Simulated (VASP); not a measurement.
# Si24H10O in VASP: single point with PBEsol

Aim: the single point of Si24H10O with PBEsol.

Everything below comes from runs of VASP 6.6.1. Logs are shortened: lines on timing, memory, paths and dates and some standing lists are left out, and cuts for length are marked.

**1. The cell of the first run**

The cell holds a slab with vacuum, 35 atoms: a = 11.519 Å, b = 7.679 Å, c = 18.869 Å, α = 90.00°, β = 90.00°, γ = 60.00°.

**2. Single point, PBEsol, collinear spin, zero start**

INCAR

```
SYSTEM = Si24H10O
PREC = Accurate
ENCUT = 520
EDIFF = 1E-6
ISMEAR = 0
SIGMA = 0.02
LREAL = Auto
LASPH = .True.
NELM = 150
ALGO = Normal
ISIF = 2
LWAVE = .False.
LCHARG = .False.
ISPIN = 2
MAGMOM = 0 0 0 0 0 0 0 0 0 0 0 0 0 0 0 0 0 0 0 0 0 0 0 0 0 0 0 0 0 0 0 0 0 0 0
LORBIT = 11
GGA = PS
NBANDS = 83
```

KPOINTS

```
regular mesh
0
Gamma
  2 2 1
  0 0 0
```

POSCAR

```
Si24H10O
1.0
   11.5187690000      0.0000000000      0.0000000000
    3.8395900000      6.6503650000      0.0000000000
    0.0000000000      0.0000000000     18.8687650000
H Si O
10 24 1
Direct
    0.1111111291      0.1666666416      0.0529976392
    0.4444444914      0.1666666416      0.0529976392
    0.7777778537      0.1666666416      0.0529976392
    0.1111111542      0.6666665664      0.0529976392
    0.4444445164      0.6666665664      0.0529976392
    0.7777777919      0.6666665664      0.0529976392
    0.6658196093      0.0089602601      0.4155703884
   -0.0178440961      0.5213231153      0.4167928850
    0.3201234215      0.5178321791      0.4182035761
    0.6632258563      0.5327927114      0.4269636619
    0.1111111291      0.1666666416      0.1324940981
    0.4444444914      0.1666666416      0.1324940981
    0.7777778537      0.1666666416      0.1324940981
    0.1111111542      0.6666665664      0.1324940981
    0.4444445164      0.6666665664      0.1324940981
    0.7777777919      0.6666665664      0.1324940981
   -0.1117366245      0.3319097523      0.1754073995
    0.2229246812      0.3289028497      0.1768019264
    0.5550043266      0.3378807028      0.1760724669
   -0.1123353815      0.8344149532      0.1712478798
    0.2207713312      0.8338710732      0.1703588974
    0.5578540586      0.8326141497      0.1673777802
   -0.1518936433      0.3786575624      0.3003874392
    0.2152545044      0.3230660272      0.3043198111
    0.5451956005      0.3758106510      0.3019517176
   -0.1124405674      0.8439854053      0.2951806332
    0.2215532529      0.8299699340      0.2943602297
    0.5641817462      0.8643143647      0.2876518945
   -0.0092178426      0.0369078990      0.3029491861
    0.3486589666     -0.0283152880      0.3318459369
    0.6652093005      0.0367835450      0.3364976987
   -0.0126978931      0.5088137268      0.3369795002
    0.3214174020      0.4997364806      0.3386790285
    0.5696489090      0.6277529128      0.3656565758
    0.4225484832     -0.1831667886      0.4029941546
```

Potentials or basis: VASP PAW PBE potentials, release 64 (H, Si, O).

Command:

```sh
$ cat potpaw_PBE.64/H/POTCAR potpaw_PBE.64/Si/POTCAR potpaw_PBE.64/O/POTCAR > POTCAR
$ mpirun -np 1 vasp_std > vasp.out
```

OUTCAR:

```text
SYSTEM = Si24H10O
   PREC = Accurate
   ENCUT = 520
   EDIFF = 1E-6
   ISMEAR = 0
   LREAL = Auto
   LASPH = .True.
   NELM = 150
   ISIF = 2
   ISPIN = 2
   LORBIT = 11
   GGA = PS

 ion  position               nearest neighbor table
   1  0.111  0.167  0.053-  11 1.50
   2  0.444  0.167  0.053-  12 1.50
   3  0.778  0.167  0.053-  13 1.50
   4  0.111  0.667  0.053-  14 1.50
   5  0.444  0.667  0.053-  15 1.50
   6  0.778  0.667  0.053-  16 1.50
   7  0.666  0.009  0.416-  31 1.51
   8  0.982  0.521  0.417-  32 1.51
   9  0.320  0.518  0.418-  33 1.51
  10  0.663  0.533  0.427-  34 1.50
  11  0.111  0.167  0.132-   1 1.50  21 2.33  18 2.35  17 2.37
  12  0.444  0.167  0.132-   2 1.50  22 2.32  18 2.36  19 2.39
  13  0.778  0.167  0.132-   3 1.50  20 2.33  17 2.35  19 2.37
  14  0.111  0.667  0.132-   4 1.50  21 2.32  20 2.35  18 2.40
  15  0.444  0.667  0.132-   5 1.50  22 2.33  19 2.34  21 2.34
  16  0.778  0.667  0.132-   6 1.50  22 2.29  20 2.33  17 2.37
  17  0.888  0.332  0.175-  13 2.35  11 2.37  16 2.37  23 2.40  29 3.11
  18  0.223  0.329  0.177-  11 2.35  12 2.36  14 2.40  24 2.41
  19  0.555  0.338  0.176-  15 2.34  13 2.37  12 2.39  25 2.39
  20  0.888  0.834  0.171-  13 2.33  16 2.33  26 2.34  14 2.35
  21  0.221  0.834  0.170-  14 2.32  11 2.33  27 2.34  15 2.34
  22  0.558  0.833  0.167-  28 2.29  16 2.29  12 2.32  15 2.33
  23  0.848  0.379  0.300-  29 2.30  32 2.38  17 2.40  34 3.05
  24  0.215  0.323  0.304-  33 2.33  32 2.36  30 2.40  18 2.41
  25  0.545  0.376  0.302-  31 2.35  33 2.36  19 2.39  34 2.41
  26  0.888  0.844  0.295-  29 2.32  20 2.34  31 2.36  32 2.37
  27  0.222  0.830  0.294-  29 2.32  30 2.33  21 2.34  33 2.35
  28  0.564  0.864  0.288-  22 2.29  34 2.31  30 2.34  31 2.35
  29  0.991  0.037  0.303-  23 2.30  26 2.32  27 2.32  17 3.11
  30  0.349  0.972  0.332-  35 1.71  27 2.33  28 2.34  24 2.40  34 2.67
  31  0.665  0.037  0.336-   7 1.51  28 2.35  25 2.35  26 2.36
  32  0.987  0.509  0.337-   8 1.51  24 2.36  26 2.37  23 2.38
  33  0.321  0.500  0.339-   9 1.51  24 2.33  27 2.35  25 2.36
  34  0.570  0.628  0.366-  10 1.50  35 1.74  28 2.31  25 2.41  30 2.67  23 3.05
  35  0.423  0.817  0.403-  30 1.71  34 1.74

  LATTYP: Found a simple monoclinic cell.
 ALAT       =     7.6791800344
 B/A-ratio  =     2.4571327818
 C/A-ratio  =     1.3228755546
 COS(beta)  =    -0.1889823052

  Lattice vectors:

 A1 = (   3.8395900000,   6.6503650000,   0.0000000000)
 A2 = (   0.0000000000,   0.0000000000,  18.8687650000)
 A3 = (   7.6791790000,  -6.6503650000,   0.0000000000)

Analysis of symmetry for initial positions (statically):
=====================================================================
 Subroutine PRICEL returns:
 Original cell was already a primitive cell.

 Routine SETGRP: Setting up the symmetry group for a
 simple monoclinic supercell.

 Subroutine GETGRP returns: Found  1 space group operations
 (whereof  1 operations were pure point group operations)
 out of a pool of  4 trial point group operations.

The static configuration has the point symmetry C_1 .

Analysis of symmetry for dynamics (positions and initial velocities):
=====================================================================
 Subroutine PRICEL returns:
 Original cell was already a primitive cell.

 Routine SETGRP: Setting up the symmetry group for a
 simple monoclinic supercell.

 Subroutine GETGRP returns: Found  1 space group operations
 (whereof  1 operations were pure point group operations)
 out of a pool of  4 trial point group operations.

The dynamic configuration has the point symmetry C_1 .

Analysis of structural, dynamic, and magnetic symmetry:
=====================================================================
 Subroutine PRICEL returns:
 Original cell was already a primitive cell.

 Routine SETGRP: Setting up the symmetry group for a
 simple monoclinic supercell.

 Subroutine GETGRP returns: Found  1 space group operations
 (whereof  1 operations were pure point group operations)
 out of a pool of  4 trial point group operations.

The overall configuration has the point symmetry C_1 .

 Subroutine INISYM returns: Found  1 space group operations
 (whereof  1 operations are pure point group operations),
[... 126 lines left out ...]
   dimension x,y,z NGX =    90 NGY =   60 NGZ =  140
   dimension x,y,z NGXF=   180 NGYF=  120 NGZF=  280
   ions per type =              10  24   1
   NGX,Y,Z   is equivalent  to a cutoff of  12.99, 12.99, 12.33 a.u.
   NGXF,Y,Z  is equivalent  to a cutoff of  25.98, 25.98, 24.67 a.u.
 SYSTEM =  Si24H10O
   PREC   = accura    normal or accurate (medium, high low for compatibility)
   ISTART =      0    job   : 0-new  1-cont  2-samecut
   ICHARG =      2    charge: 1-file 2-atom 10-const
   ISPIN  =      2    spin polarized calculation?
   LNONCOLLINEAR =      F non collinear calculations
   LSORBIT =      F    spin-orbit coupling
   LASPH  =      T    aspherical Exc in radial PAW
   ENCUT  =  520.0 eV  38.22 Ry    6.18 a.u.  21.42 14.28 35.08*2*pi/ulx,y,z
   NELM   =    150;   NELMIN=  2; NELMDL= -5     # of ELM steps
   EDIFF  = 0.1E-05   stopping-criterion for ELM
   LREAL  =      T    real-space projection
   EDIFFG = 0.1E-04   stopping-criterion for IOM
   NSW    =      0    number of steps for IOM
   IBRION =     -1    ionic relax: 0-MD 1-quasi-New 2-CG
   NFREE  =      0    steps in history (QN), initial steepest desc. (CG)
   ISIF   =      2    stress and relaxation
   ISYM   =      2    0-nonsym 1-usesym 2-fastsym
   POTIM  = 0.5000    time-step for ionic-motion
   TEBEG  =    0.0;   TEEND  =   0.0 temperature during run
   PSTRESS=    0.0 pullay stress
   NELECT =     112.0000    total number of electrons
   NUPDOWN=      -1.0000    fix difference up-down
   EMIN   =  10.00;   EMAX   =-10.00  energy-range for DOS
   EFERMI =   0.00;   METHOD = LEGACY
   ISMEAR =     0;   SIGMA  =   0.02  broadening in eV -4-tet -1-fermi 0-gaus
   EFERMI_NEDOS =   21; number of points for ismear=-14 and -15
   IALGO  =     38    algorithm
   IMIX   =      4    mixing-type and parameters
     AMIX     =   0.40;   BMIX     =  1.00
     AMIX_MAG =   1.60;   BMIX_MAG =  1.00
  volume/ion in A,a.u.               =      41.30       278.69
  Fermi-wavevector in a.u.,A,eV,Ry     =   0.697936  1.318908  6.627604  0.487115
  Thomas-Fermi vector in A             =   1.781401
   LORBIT       =     11    0 simple, 1 ext, 2 COOP (PROOUT), +10 PAW based schemes
   GGA     = PS    functional components
   LHFCALC =     F    Hartree Fock is set to
   AEXX    =    0.0000 exact exchange contribution
   IVDW    =     0    specifies the selected vdW correction
   LEPSILON=     F    determine dielectric tensor
   LRPA    =     F    only Hartree local field effects (RPA)
 spin polarized calculation
 Gauss-broadening in eV      SIGMA  =   0.02
  energy-cutoff  :      520.00
  volume of cell :     1445.42
 maximum number of plane-waves:     38958
 NGX is ok and might be reduce to    90

 number of electron     112.0000000 magnetization       0.0000000

 number of electron     112.0000001 magnetization      -0.0000000

 Free energy of the ion-electron system (eV)
  ---------------------------------------------------
  ext. energy  EPLUGINS =         0.00000000
  ---------------------------------------------------
  free energy    TOTEN  =      -173.81705128 eV

  energy without entropy =     -173.81705128  energy(sigma->0) =     -173.81705128

 E-fermi :  -0.8316     XC(G=0):  -4.1577

 val. band max:       -0.9840208446   @ k =   0.0000   0.0000   0.0000
 cond. band min:      -0.7064736637   @ k =   0.5000  -0.0000   0.0000
 fundamental gap:      0.2775471810
 Fermi energy:        -0.8316427014

 spin component 1

 k-point     1 :       0.0000    0.0000    0.0000
  band No.  band energies     occupation
      1     -20.8069      1.00000
      2     -12.6078      1.00000
      3     -11.4632      1.00000
      4     -11.3874      1.00000
      5     -11.3590      1.00000
      6     -10.6406      1.00000
[... 273 lines left out ...]
     67       1.9105      0.00000
     68       2.0310      0.00000
 Fermi energy:        -0.8316427014

 spin component 2

 k-point     1 :       0.0000    0.0000    0.0000
  band No.  band energies     occupation
      1     -20.8069      1.00000
      2     -12.6078      1.00000
      3     -11.4632      1.00000
      4     -11.3874      1.00000
      5     -11.3590      1.00000
      6     -10.6406      1.00000
[... 273 lines left out ...]
     67       1.9105      0.00000
     68       2.0310      0.00000
 [bands above 68 left out]

------------------------ aborting loop because EDIFF is reached ----------------------------------------

  FORCE on cell =-STRESS in cart. coord.  units (eV):
  Direction    XX          YY          ZZ          XY          YZ          ZX
  --------------------------------------------------------------------------------------
  -------------------------------------------------------------------------------------
  Total        2.8947035     -1.8126765      1.4168185      2.3740853     -0.0886541      0.0001011
  in kB        3.2086300     -2.0092588      1.5704705      2.6315515     -0.0982685      0.0001121
  external PRESSURE =       0.9232806 kB  Pullay stress =       0.0000000 kB

 VOLUME and BASIS-vectors are now :
 -----------------------------------------------------------------------------
  energy-cutoff  :      520.00
  volume of cell :     1445.42
      direct lattice vectors                 reciprocal lattice vectors
    11.518769000  0.000000000  0.000000000     0.086814832 -0.050122567  0.000000000
     3.839590000  6.650365000  0.000000000     0.000000000  0.150367687  0.000000000
     0.000000000  0.000000000 18.868765000     0.000000000  0.000000000  0.052997639

 POSITION                                       TOTAL-FORCE (eV/Angst)
 -----------------------------------------------------------------------------------
      1.91979      1.10839      1.00000         0.015440      0.051182     -0.126950
      5.75939      1.10839      1.00000         0.016343      0.188948     -0.116819
      9.59898      1.10839      1.00000        -0.056327      0.065965     -0.110542
      3.83959      4.43358      1.00000        -0.042708     -0.140191     -0.118104
      7.67918      4.43358      1.00000        -0.003557      0.009848     -0.141786
     11.51877      4.43358      1.00000         0.092685     -0.094965     -0.192223
[... 27 lines left out ...]
      8.97197      4.17479      6.89949         0.047136     -0.084094     -0.015944
      8.00354      5.43224      7.60400        -0.029164      0.022345      0.077711
 -----------------------------------------------------------------------------------
    total drift:                                0.008788     -0.004001      0.002715

  FREE ENERGIE OF THE ION-ELECTRON SYSTEM (eV)
  ---------------------------------------------------
  free  energy   TOTEN  =      -173.8170512804 eV

  energy  without entropy=     -173.8170512804  energy(sigma->0) =     -173.81705128

 total charge

# of ion       s       p       d       tot
------------------------------------------
    1        0.547   0.013   0.000   0.561
    2        0.547   0.013   0.000   0.561
    3        0.547   0.013   0.000   0.561
    4        0.547   0.013   0.000   0.561
    5        0.549   0.013   0.000   0.562
    6        0.550   0.013   0.000   0.563
[... 27 lines left out ...]
   34        0.733   0.896   0.000   1.630
   35        1.567   3.505   0.000   5.071
--------------------------------------------------
tot         25.064  26.257   0.000  51.321

 magnetization (x)

# of ion       s       p       d       tot
------------------------------------------
    1        0.000   0.000   0.000   0.000
    2        0.000   0.000   0.000   0.000
    3       -0.000   0.000   0.000  -0.000
    4       -0.000   0.000   0.000  -0.000
    5       -0.000  -0.000   0.000  -0.000
    6        0.000  -0.000   0.000   0.000
[... 27 lines left out ...]
   34        0.000   0.000   0.000   0.000
   35        0.000  -0.000   0.000  -0.000
--------------------------------------------------
tot          0.000  -0.000   0.000  -0.000
```

It took 68 min on 1 thread of Oxide Virtual Turin-like, shared host; peak memory 2.2 GiB.

Results:

* Free energy: -173.8171 eV
* Largest force: 0.563 eV/Å
* Band gap on the k mesh: 0.28 eV (least direct gap 0.31 eV)
* Net moment: 0.00 μB per cell
* Valence electrons inside the program's atomic spheres: H 0.56; Si 1.71, 1.70, 1.72, 1.73, 1.67, 1.68, 1.74, 1.65, 1.64, 1.69, 1.63 (each value once); O 5.07

Forces in eV/Å, atoms in the order of the input:
```
H    0.015  0.051 -0.127
H    0.016  0.189 -0.117
H   -0.056  0.066 -0.111
H   -0.043 -0.140 -0.118
H   -0.004  0.010 -0.142
H    0.093 -0.095 -0.192
H   -0.005 -0.005  0.004
H    0.001  0.002  0.006
H    0.001  0.001  0.007
H    0.008 -0.005  0.008
Si  -0.114  0.232  0.221
Si   0.126  0.308  0.374
Si  -0.009  0.195  0.247
Si  -0.191 -0.308  0.233
Si  -0.029 -0.115  0.003
Si   0.186 -0.401 -0.349
Si   0.002 -0.007  0.007
Si  -0.001  0.001  0.003
Si   0.002 -0.004  0.002
Si   0.001 -0.003  0.004
Si   0.005 -0.003  0.005
Si  -0.004 -0.003  0.005
Si  -0.010  0.015  0.006
Si  -0.004  0.005  0.004
Si   0.001  0.001  0.010
Si   0.002 -0.005 -0.004
Si  -0.014  0.000 -0.006
Si   0.000  0.006 -0.019
Si   0.011  0.005  0.008
Si  -0.024  0.059 -0.047
Si   0.011  0.001  0.004
Si  -0.005  0.003  0.003
Si   0.013  0.003  0.004
Si   0.047 -0.084 -0.016
O   -0.029  0.022  0.078
```

Caveat: there is no dipole correction, which matters where the two faces differ; the PAW data sets were made with another functional, which shifts forces and pressure a little.
